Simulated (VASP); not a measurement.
# BaY2OsO5 (P1) in VASP: single point with PBE

Aim: the single point of BaY2OsO5 with PBE.

All numbers are computed with VASP 6.6.1; they aren't measurements. Logs are shortened: lines on timing, memory, paths and dates and some standing lists are left out, and cuts for length are marked.

## 1. The cell of the first run

The typed cell holds 9 atoms: a = 5.811 Å, b = 3.794 Å, c = 6.687 Å, α = 74.33°, β = 64.31°, γ = 89.24°.

## 2. Single point, PBE

INCAR reads:

```
SYSTEM = BaY2OsO5
  PREC = Accurate
  ENCUT = 520
  EDIFF = 1E-6
  ISMEAR = -1
  SIGMA = 0.1
  LREAL = .False.
  LASPH = .True.
  NELM = 120
  ALGO = Normal
  ISIF = 2
  LWAVE = .False.
  LCHARG = .False.
  GGA = PE
  NBANDS = 45
  GGA_COMPAT = .False.
```

KPOINTS reads:

```
regular mesh
0
Gamma
  3 4 3
  0 0 0
```

POSCAR reads:

```
BaY2OsO5
1.0
    0.0383460000      5.8106610000      0.0161240000
    3.7941650000      0.0250340000      0.0428290000
    1.8517850000      2.9020020000     -5.7325160000
Ba Y Os O
1 2 1 5
Direct
    0.5302742516      0.0299684273      0.9838442073
    0.1970199042      0.2214923123      0.5781744077
    0.7779067844      0.7969290685      0.4006334468
    0.9979636838      0.5234905585      1.0002492350
    0.3614380189      0.6479814385      0.6958236529
    0.8883325882      0.6813592181      0.6993655855
    0.5981277219      0.3142279709      0.2971421765
    0.0916437788      0.3780013561      0.2800229575
    0.0745353258      0.0361880317      0.9652586586
```

Potentials or basis: VASP PAW PBE potentials, release 64 (Ba_sv, Y_sv, Os, O).

Run with:

```bash
cat potpaw_PBE.64/Ba_sv/POTCAR potpaw_PBE.64/Y_sv/POTCAR potpaw_PBE.64/Os/POTCAR potpaw_PBE.64/O/POTCAR > POTCAR
mpirun -np 1 vasp_std > vasp.out
```

OUTCAR:

```text
SYSTEM = BaY2OsO5
   PREC = Accurate
   ENCUT = 520
   EDIFF = 1E-6
   ISMEAR = -1
   LREAL = .False.
   LASPH = .True.
   NELM = 120
   ISIF = 2
   GGA = PE

 ion  position               nearest neighbor table
   1  0.530  0.030  0.984-   9 2.70   6 2.75   7 2.77   6 2.87   8 3.02   5 3.05   7 3.09   9 3.11
                             8 3.11   5 3.16   4 3.33   4 3.38   3 3.57   4 3.57   2 3.58   4 3.61
   2  0.197  0.221  0.578-   7 2.23   8 2.26   9 2.27   5 2.35   5 2.44   6 2.45   6 2.52   4 3.08
                             4 3.09   1 3.58   3 3.58   3 3.59   3 3.62   3 3.68   1 3.86   1 3.88
   3  0.778  0.797  0.401-   6 2.29   7 2.29   5 2.32   8 2.42   7 2.51   9 2.56   8 2.59   4 2.89
                             4 3.09   1 3.57   2 3.58   2 3.59   2 3.62   2 3.68   1 3.86   1 3.88
   4  0.998  0.523  0.000-   9 1.93   9 1.95   8 2.10   5 2.15   7 2.27   6 2.29   3 2.89   2 3.08
                             2 3.09   3 3.09   1 3.33   1 3.38   1 3.57   1 3.61
   5  0.361  0.648  0.696-   4 2.15   3 2.32   2 2.35   2 2.44   1 3.05   1 3.16
   6  0.888  0.681  0.699-   3 2.29   4 2.29   2 2.45   2 2.52   1 2.75   1 2.87
   7  0.598  0.314  0.297-   2 2.23   4 2.27   3 2.29   3 2.51   1 2.77   1 3.09
   8  0.092  0.378  0.280-   4 2.10   2 2.26   3 2.42   3 2.59   1 3.02   1 3.11
   9  0.075  0.036  0.965-   4 1.93   4 1.95   2 2.27   3 2.56   1 2.70   1 3.11

  LATTYP: Found a triclinic cell.
 ALAT       =    10.6896452267
 B/A-ratio  =     0.5435923993
 C/A-ratio  =     1.0781227684
 COS(alpha) =     0.0055982265
 COS(beta)  =     0.5476180524
 COS(gamma) =     0.8207539950

  Lattice vectors:

 A1 = (   2.0190720000,   8.7443540000,   5.8075930000)
 A2 = (   0.0383460000,   5.8106610000,   0.0161240000)
 A3 = (   0.1289410000,   0.0316910000,  11.5239850000)

Analysis of symmetry for initial positions (statically):
=====================================================================
 Subroutine PRICEL returns:
 Original cell was already a primitive cell.

 Routine SETGRP: Setting up the symmetry group for a
 triclinic supercell.

 Subroutine GETGRP returns: Found  1 space group operations
 (whereof  1 operations were pure point group operations)
 out of a pool of  2 trial point group operations.

The static configuration has the point symmetry C_1 .

Analysis of symmetry for dynamics (positions and initial velocities):
=====================================================================
 Subroutine PRICEL returns:
 Original cell was already a primitive cell.

 Routine SETGRP: Setting up the symmetry group for a
 triclinic supercell.

 Subroutine GETGRP returns: Found  1 space group operations
 (whereof  1 operations were pure point group operations)
 out of a pool of  2 trial point group operations.

The dynamic configuration has the point symmetry C_1 .

 Subroutine INISYM returns: Found  1 space group operations
 (whereof  1 operations are pure point group operations),
 and found     1 'primitive' translations

----------------------------------------------------------------------------------------

                                     Primitive cell

  volume of cell :     127.0099

  direct lattice vectors                    reciprocal lattice vectors
     0.038346000  5.810661000  0.016124000    -0.002108479  0.171871827  0.086326482
     3.794165000  0.025034000  0.042829000     0.262629149 -0.001965809  0.083842406
     1.851785000  2.902002000 -5.732516000     0.001956235  0.000468741 -0.173574254

  length of vectors
     5.810809897  3.794489303  6.686737843     0.192345086  0.275694547  0.173585910

  position of ions in fractional coordinates (direct lattice)
     0.530274252  0.029968427  0.983844207
     0.197019904  0.221492312  0.578174408
     0.777906784  0.796929068  0.400633447
     0.997963684  0.523490559  0.000249235
     0.361438019  0.647981438  0.695823653
     0.888332588  0.681359218  0.699365585
     0.598127722  0.314227971  0.297142177
     0.091643779  0.378001356  0.280022958
     0.074535326  0.036188032  0.965258659

  ion indices of the primitive-cell ions
   primitive index   ion index
                 1           1
                 2           2
                 3           3
                 4           4
                 5           5
                 6           6
                 7           7
                 8           8
                 9           9

----------------------------------------------------------------------------------------

 KPOINTS: regular mesh

Automatic generation of k-mesh.
 Grid dimensions read from file:
 generate k-points for:    3    4    3

 Generating k-lattice:

  Cartesian coordinates                     Fractional coordinates (reciprocal lattice)
    -0.000702826  0.057290609  0.028775494     0.333333333  0.000000000 -0.000000000
     0.065657287 -0.000491452  0.020960602     0.000000000  0.250000000 -0.000000000
     0.000652078  0.000156247 -0.057858085     0.000000000  0.000000000  0.333333333

  Length of vectors
     0.064115029  0.068923637  0.057861970

  Shift w.r.t. Gamma in fractional coordinates (k-lattice)
     0.000000000  0.000000000  0.000000000

 Subroutine IBZKPT returns following result:
 ===========================================

 Found     19 irreducible k-points:

 Following reciprocal coordinates:
            Coordinates               Weight
  0.000000  0.000000  0.000000      1.000000
  0.333333  0.000000  0.000000      2.000000
  0.000000  0.250000 -0.000000      2.000000
  0.333333  0.250000  0.000000      2.000000
 -0.333333  0.250000 -0.000000      2.000000
  0.000000  0.500000 -0.000000      1.000000
[... 11 lines left out ...]
  0.333333 -0.250000  0.333333      2.000000
 -0.333333 -0.250000  0.333333      2.000000
   k-points           NKPTS =     19   k-points in BZ     NKDIM =     19   number of bands    NBANDS=     45
   number of dos      NEDOS =    301   number of ions     NIONS =      9
   total plane-waves  NPLWV =  67200
   dimension x,y,z NGX =    48 NGY =   28 NGZ =   50
   dimension x,y,z NGXF=    96 NGYF=   56 NGZF=  100
   ions per type =               1   2   1   5
   NGX,Y,Z   is equivalent  to a cutoff of  13.73, 12.27, 12.43 a.u.
   NGXF,Y,Z  is equivalent  to a cutoff of  27.47, 24.53, 24.86 a.u.
 SYSTEM =  BaY2OsO5
   PREC   = accura    normal or accurate (medium, high low for compatibility)
   ISTART =      0    job   : 0-new  1-cont  2-samecut
   ICHARG =      2    charge: 1-file 2-atom 10-const
   ISPIN  =      1    spin polarized calculation?
   LNONCOLLINEAR =      F non collinear calculations
   LSORBIT =      F    spin-orbit coupling
   LASPH  =      T    aspherical Exc in radial PAW
   ENCUT  =  520.0 eV  38.22 Ry    6.18 a.u.  10.80  7.06 12.43*2*pi/ulx,y,z
   NELM   =    120;   NELMIN=  2; NELMDL= -5     # of ELM steps
   EDIFF  = 0.1E-05   stopping-criterion for ELM
   LREAL  =      F    real-space projection
   EDIFFG = 0.1E-04   stopping-criterion for IOM
   NSW    =      0    number of steps for IOM
   IBRION =     -1    ionic relax: 0-MD 1-quasi-New 2-CG
   NFREE  =      0    steps in history (QN), initial steepest desc. (CG)
   ISIF   =      2    stress and relaxation
   ISYM   =      2    0-nonsym 1-usesym 2-fastsym
   POTIM  = 0.5000    time-step for ionic-motion
   TEBEG  =    0.0;   TEEND  =   0.0 temperature during run
   PSTRESS=    0.0 pullay stress
   NELECT =      70.0000    total number of electrons
   NUPDOWN=      -1.0000    fix difference up-down
   EMIN   =  10.00;   EMAX   =-10.00  energy-range for DOS
   EFERMI =   0.00;   METHOD = LEGACY
   ISMEAR =    -1;   SIGMA  =   0.10  broadening in eV -4-tet -1-fermi 0-gaus
   EFERMI_NEDOS =   21; number of points for ismear=-14 and -15
   IALGO  =     38    algorithm
   IMIX   =      4    mixing-type and parameters
     AMIX     =   0.40;   BMIX     =  1.00
     AMIX_MAG =   1.60;   BMIX_MAG =  1.00
  volume/ion in A,a.u.               =      14.11        95.23
  Fermi-wavevector in a.u.,A,eV,Ry     =   1.342234  2.536455 24.512160  1.801593
  Thomas-Fermi vector in A             =   2.470404
   LORBIT       =      0    0 simple, 1 ext, 2 COOP (PROOUT), +10 PAW based schemes
   GGA     = PE    functional components
   LHFCALC =     F    Hartree Fock is set to
   AEXX    =    0.0000 exact exchange contribution
   IVDW    =     0    specifies the selected vdW correction
   LEPSILON=     F    determine dielectric tensor
   LRPA    =     F    only Hartree local field effects (RPA)
 non-spin polarized calculation
  energy-cutoff  :      520.00
  volume of cell :      127.01
 maximum number of plane-waves:      3441
 NGX is ok and might be reduce to    48

 number of electron      70.0000003 magnetization

 Free energy of the ion-electron system (eV)
  ---------------------------------------------------
  ext. energy  EPLUGINS =         0.00000000
  ---------------------------------------------------
  free energy    TOTEN  =       -71.88925450 eV

  energy without entropy =      -71.83197756  energy(sigma->0) =      -71.86061603

 E-fermi :   6.5890     XC(G=0): -11.1352

 val. band max:        6.5267475326   @ k =   0.3333   0.5000   0.0000
 cond. band min:       6.6084378379   @ k =   0.0000   0.0000   0.3333
 fundamental gap:      0.0816903054
 Fermi energy:         6.5890426806

 k-point     1 :       0.0000    0.0000    0.0000
  band No.  band energies     occupation
      1     -37.0774      2.00000
      2     -36.8795      2.00000
      3     -22.2636      2.00000
      4     -17.8025      2.00000
      5     -17.4765      2.00000
      6     -17.3938      2.00000
[... 37 lines left out ...]
     44       9.5507      0.00000
     45      10.1052      0.00000

 k-point     2 :       0.3333    0.0000    0.0000
  band No.  band energies     occupation
      1     -37.0746      2.00000
      2     -36.8824      2.00000
      3     -22.2606      2.00000
      4     -17.7039      2.00000
      5     -17.5297      2.00000
      6     -17.3186      2.00000
[... 808 lines left out ...]
 k-point    19 :      -0.3333   -0.2500    0.3333
  band No.  band energies     occupation
      1     -37.0669      2.00000
      2     -36.8754      2.00000
      3     -22.2076      2.00000
      4     -17.6684      2.00000
      5     -17.5588      2.00000
      6     -17.4025      2.00000
[... 37 lines left out ...]
     44      10.0969      0.00000
     45      10.1742      0.00000

------------------------ aborting loop because EDIFF is reached ----------------------------------------

  FORCE on cell =-STRESS in cart. coord.  units (eV):
  Direction    XX          YY          ZZ          XY          YZ          ZX
  --------------------------------------------------------------------------------------
  -------------------------------------------------------------------------------------
  Total       11.4632103     -0.4500421     -1.2582940      0.0803246     -0.1489828      0.4911453
  in kB      144.6036669     -5.6770958    -15.8728592      1.0132611     -1.8793562      6.1955953
  external PRESSURE =      41.0179039 kB  Pullay stress =       0.0000000 kB

 VOLUME and BASIS-vectors are now :
 -----------------------------------------------------------------------------
  energy-cutoff  :      520.00
  volume of cell :      127.01
      direct lattice vectors                 reciprocal lattice vectors
     0.038346000  5.810661000  0.016124000    -0.002108479  0.171871827  0.086326482
     3.794165000  0.025034000  0.042829000     0.262629149 -0.001965809  0.083842406
     1.851785000  2.902002000 -5.732516000     0.001956235  0.000468741 -0.173574254

 POSITION                                       TOTAL-FORCE (eV/Angst)
 -----------------------------------------------------------------------------------
      1.95591      5.93711     -5.63007         0.011543     -0.766053     -0.061622
      1.91859      2.82822     -3.30173        -0.098546     -0.069457     -0.107123
      3.79540      5.70274     -2.24996        -0.014329      0.715835      0.173754
      2.02494      5.81266      0.03708        -1.032659     -1.693524     -0.019535
      3.76092      4.13570     -3.95524         0.405145      0.320887      0.326981
      3.91433      7.20842     -3.96562        -0.193159      0.521544     -0.076011
      1.76541      4.34569     -1.68027         0.584479      0.852238      0.304949
      1.95626      1.35460     -1.58757        -0.072527     -0.307670     -0.208185
      1.92761      3.23519     -5.53061         0.410053      0.426200     -0.333208
 -----------------------------------------------------------------------------------
    total drift:                               -0.000561     -0.000199     -0.000189

  FREE ENERGIE OF THE ION-ELECTRON SYSTEM (eV)
  ---------------------------------------------------
  free  energy   TOTEN  =       -71.8892544961 eV

  energy  without entropy=      -71.8319775634  energy(sigma->0) =      -71.86061603
```

Run time: 2.8 min. Hardware: 1 thread of Intel Xeon 8481C, shared host; peak memory 0.32 GiB.

Results:

| Item | Value |
| --- | --- |
| Free energy | -71.8893 eV |
| Pressure | 4.1 GPa |
| Largest force | 1.984 eV/Å |
| Band gap on the k mesh | 0.08 eV (least direct gap 0.63 eV) |

Forces on the atoms (eV/Å):
```
Ba   0.012 -0.766 -0.062
Y   -0.099 -0.069 -0.107
Y   -0.014  0.716  0.174
Os  -1.033 -1.694 -0.020
O    0.405  0.321  0.327
O   -0.193  0.522 -0.076
O    0.584  0.852  0.305
O   -0.073 -0.308 -0.208
O    0.410  0.426 -0.333
```

Stress tensor (GPa, compression positive):
```
14.46  0.10  0.62
 0.10 -0.57 -0.19
 0.62 -0.19 -1.59
```

Caveat: the k points lie up to 0.43 Å⁻¹ apart; spin-orbit coupling is left out, which moves the levels of the heavy elements; forces of over 1 eV/Å act on the atoms, so gaps and moduli don't describe the material at rest.
